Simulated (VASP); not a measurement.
# Zn15HSe16 (a cell with a defect) (V_Zn-H) in VASP: further runs, part 2 of 2

VASP 6.6.1.

## (3) Single point, LDA, collinear spin

INCAR

```
SYSTEM = Zn15HSe16
PREC = Accurate ; ENCUT = 400
EDIFF = 1E-6 ; ISMEAR = -1
SIGMA = 0.01 ; LREAL = Auto
LASPH = .TRUE. ; NELM = 200
ALGO = Normal ; ISIF = 2
LWAVE = .FALSE. ; LCHARG = .FALSE.
ISPIN = 2 ; MAGMOM = 0 0 0.02 0.02 0.01 0.02 0.02 0.01 0.02 0.02 0.01 0.01 0 0.01 0.01 0.04 0.01 0.04 0.05 0.04 0.04 0.22 0.22 0.02 0.05 0.22 0.05 0.02 0.04 0.04 0.02 0
LORBIT = 11 ; NUPDOWN = 2.0
NELECT = 276.0 ; NBANDS = 164
GGA_COMPAT = .FALSE.
```

KPOINTS

```
Automatic mesh
0
Gamma
  1 1 1
  0.25 0.25 0.25
```

POSCAR

```
Zn15HSe16
1.0
   -5.6648850000      5.6648850000     -5.6648850000
    5.6648850000      5.6648850000      5.6648850000
    5.6648850000     -5.6648850000     -5.6648850000
Zn Se H
15 16 1
Direct
    0.0044021576     -0.0089481919      0.0036962469
    0.0042263671      0.2537387406      0.7411586732
    0.0083898332      0.5045931936      0.5023450709
    0.0083096802      0.7522379879      0.2546662473
    0.2508996574      0.0004382490      0.7504778544
    0.2556105495      0.2574984130      0.5024268823
    0.2557098122      0.7524081974      0.0079916345
    0.4975218421     -0.0048630294      0.4968352672
    0.5030857136      0.2575814189      0.2545961965
    0.5031576441      0.5045951557      0.0077421517
    0.4976889307      0.7470812918      0.7453604374
    0.7512739482      0.0004512745      0.2503555674
    0.7418279386      0.2533812278      0.0034931070
    0.7512310777      0.5003102001      0.7505782324
    0.7461781796      0.7472380939      0.4973249368
    0.0053042180      0.0035251414      0.2557239976
   -0.0182188467      0.2309329022     -0.0189527032
    0.0053373148      0.5058416665      0.7537300448
    0.0009856977      0.7514786381      0.5015475422
    0.2563960403      0.0034770230      0.0045285694
    0.2562680572      0.2544868032      0.7536183916
    0.2538211506      0.5029538142      0.4917925764
    0.2537212060      0.7413237140      0.2531150060
    0.5013561188      0.0012654679      0.7512304964
    0.5024635245      0.2503158631      0.5015729520
    0.4927219922      0.5031999771      0.2532675810
    0.5024304759      0.7515057033      0.0003898385
    0.7520882976      0.0014279736      0.5009258753
    0.7543456709      0.2543914546      0.2555889285
    0.7542928751      0.5054528988      0.0044501684
    0.7520612985      0.7508613421      0.7514985867
    0.1330771918      0.3823951570      0.1320869171
```

Potentials or basis: VASP PAW LDA potentials, release 64 (Zn, Se, H).

Run with:

```console
$ cat potpaw_LDA.64/Zn/POTCAR potpaw_LDA.64/Se/POTCAR potpaw_LDA.64/H/POTCAR > POTCAR
$ mpirun -np 1 vasp_std > vasp.out
```

OUTCAR:

```text
SYSTEM = Zn15HSe16
   PREC = Accurate
   ENCUT = 400
   EDIFF = 1E-6
   ISMEAR = -1
   LREAL = Auto
   LASPH = .TRUE.
   NELM = 200
   ISIF = 2
   ISPIN = 2
   LORBIT = 11
   NUPDOWN = 2.0
   NELECT = 276.0

 ion  position               nearest neighbor table
   1  0.004  0.991  0.004-  16 2.43  20 2.43  31 2.44  17 2.51
   2  0.004  0.254  0.741-  18 2.43  21 2.43  28 2.44  17 2.51
   3  0.008  0.505  0.502-  22 2.45  19 2.45  29 2.46  18 2.47
   4  0.008  0.752  0.255-  19 2.45  23 2.45  30 2.46  16 2.47
   5  0.251  0.000  0.750-  19 2.45  24 2.45  20 2.47  21 2.47
   6  0.256  0.257  0.502-  25 2.45  22 2.45  16 2.46  21 2.47
[... 13 lines left out ...]
  20  0.256  0.003  0.005-   1 2.43   9 2.46   5 2.47   7 2.47
  21  0.256  0.254  0.754-   2 2.43  10 2.46   5 2.47   6 2.47
  22  0.254  0.503  0.492-  11 2.43   3 2.45   6 2.45
  23  0.254  0.741  0.253-   8 2.43   7 2.45   4 2.45
  24  0.501  0.001  0.751-  13 2.44   5 2.45  11 2.46   8 2.46
  25  0.502  0.250  0.502-  14 2.45   6 2.45   9 2.45   8 2.47
  26  0.493  0.503  0.253-  15 2.43  10 2.45   9 2.45
  27  0.502  0.752  0.000-  12 2.45   7 2.45  10 2.45  11 2.47
  28  0.752  0.001  0.501-   2 2.44  12 2.45  15 2.46   8 2.46
  29  0.754  0.254  0.256-  13 2.43   3 2.46  12 2.46   9 2.47
  30  0.754  0.505  0.004-  13 2.43   4 2.46  14 2.46  10 2.47
  31  0.752  0.751  0.751-   1 2.44  14 2.45  15 2.46  11 2.46
  32  0.133  0.382  0.132-  17 1.48

  LATTYP: Found a body centered cubic cell.
[... 564 lines left out ...]
  volume of cell :      727.17
      direct lattice vectors                 reciprocal lattice vectors
    -5.664885000  5.664885000 -5.664885000     0.000000000  0.088263045 -0.088263045
     5.664885000  5.664885000  5.664885000     0.088263045  0.088263045  0.000000000
     5.664885000 -5.664885000 -5.664885000     0.088263045  0.000000000 -0.088263045

 POSITION                                       TOTAL-FORCE (eV/Angst)
 -----------------------------------------------------------------------------------
      5.61020      5.61819      5.56832        -0.005963     -0.006586      0.014079
      5.61204     -2.73724     -2.78512        -0.007320     -0.014356      0.005180
      5.65666      0.06026     -0.03479        -0.005378      0.000540      0.012562
      5.65692      2.86576      2.77161        -0.008116     -0.011758     -0.000798
      2.83254     -2.82757     -5.67021        -0.002654      0.000367      0.001039
      2.85689      0.06051     -2.83550        -0.008232      0.001106      0.009497
[... 24 lines left out ...]
      4.25036      4.25673     -4.26395        -0.003903     -0.003905     -0.020607
      2.16061      2.17183      0.66410         0.125526      0.120758     -0.123052
 -----------------------------------------------------------------------------------
    total drift:                                0.006798      0.036854     -0.052978

  FREE ENERGIE OF THE ION-ELECTRON SYSTEM (eV)
  ---------------------------------------------------
  free  energy   TOTEN  =      -116.7356749346 eV

  energy  without entropy=     -116.7356629714  energy(sigma->0) =     -116.73566895

 total charge

# of ion       s       p       d       tot
------------------------------------------
    1        0.541   0.454   9.781  10.776
    2        0.541   0.454   9.781  10.776
    3        0.542   0.446   9.777  10.764
    4        0.542   0.446   9.777  10.764
    5        0.539   0.447   9.780  10.766
    6        0.542   0.446   9.777  10.764
[... 24 lines left out ...]
   31        1.438   2.409   0.029   3.876
   32        0.491   0.027   0.000   0.517
--------------------------------------------------
tot         31.704  44.936 147.143 223.783

 magnetization (x)

# of ion       s       p       d       tot
------------------------------------------
    1       -0.001  -0.000   0.003   0.002
    2       -0.001  -0.000   0.003   0.002
    3       -0.002   0.007   0.013   0.018
    4       -0.002   0.007   0.012   0.018
    5       -0.001   0.003   0.005   0.008
    6       -0.002   0.007   0.013   0.018
[... 24 lines left out ...]
   31        0.000   0.019   0.000   0.019
   32       -0.000   0.000   0.000  -0.000
--------------------------------------------------
tot          0.006   1.224   0.134   1.364
```

stdout:

```text
POSCAR found type information on POSCAR ZnSeH
 POSCAR found :  3 types and      32 ions
 scaLAPACK will be used
 LDA part: xc-table for (Slater(with rela. corr.)+CA(PZ))
 , standard interpolation
 POSCAR, INCAR and KPOINTS ok, starting setup
 FFT: planning ... GRIDC
 FFT: planning ... GRID_SOFT
 FFT: planning ... GRID
 WAVECAR not read
 entering main loop
 the old and the new charge density differ
 old charge density:   277.00000 new  276.00000
    0.187E+01
```

It took 6.3 min on 1 thread of Intel Xeon Platinum 8259CL at 2.50GHz (Skylake/Cascade Lake), shared host; peak memory 0.53 GiB.

Results:

```
Free energy                                           : -116.7357 eV
Largest force                                         : 0.365 eV/Å
Net moment                                            : 2.00 μB per cell
Site moments                                          : Zn +0.00, +0.02, +0.01; Se +0.04, +0.03, +0.05, +0.23, +0.22, +0.02; H -0.00 μB
Valence electrons inside the program's atomic spheres : Zn 10.78, 10.76, 10.77; Se 3.87, 3.91, 3.80, 3.88; H 0.52
```

Forces in eV/Å, atoms in the order of the input:
```
Zn  -0.006 -0.007  0.014
Zn  -0.007 -0.014  0.005
Zn  -0.005  0.001  0.013
Zn  -0.008 -0.012 -0.001
Zn  -0.003  0.000  0.001
Zn  -0.008  0.001  0.009
Zn  -0.014 -0.008  0.003
Zn  -0.020 -0.019  0.000
Zn   0.003 -0.011  0.006
Zn   0.001 -0.007  0.014
Zn  -0.022 -0.005  0.020
Zn   0.005 -0.007 -0.002
Zn  -0.014 -0.007  0.009
Zn   0.003  0.004  0.008
Zn  -0.004 -0.019  0.021
Se  -0.013  0.014  0.010
Se  -0.215 -0.207  0.210
Se  -0.015 -0.012 -0.014
Se  -0.010  0.021 -0.022
Se   0.014 -0.012  0.009
Se   0.014 -0.012  0.010
Se   0.152 -0.132 -0.161
Se   0.148  0.159  0.132
Se   0.015  0.000 -0.001
Se   0.023  0.018  0.018
Se  -0.131  0.153 -0.152
Se   0.024 -0.017 -0.019
Se  -0.005  0.019  0.006
Se  -0.012  0.014  0.012
Se  -0.012 -0.012 -0.014
Se  -0.004 -0.004 -0.021
H    0.126  0.121 -0.123
```

Caveat: the k points lie up to 0.78 Å⁻¹ apart; the cell carries a net charge on a neutralising background, which shifts energy and pressure; the total moment is fixed, so each spin has its own Fermi level.
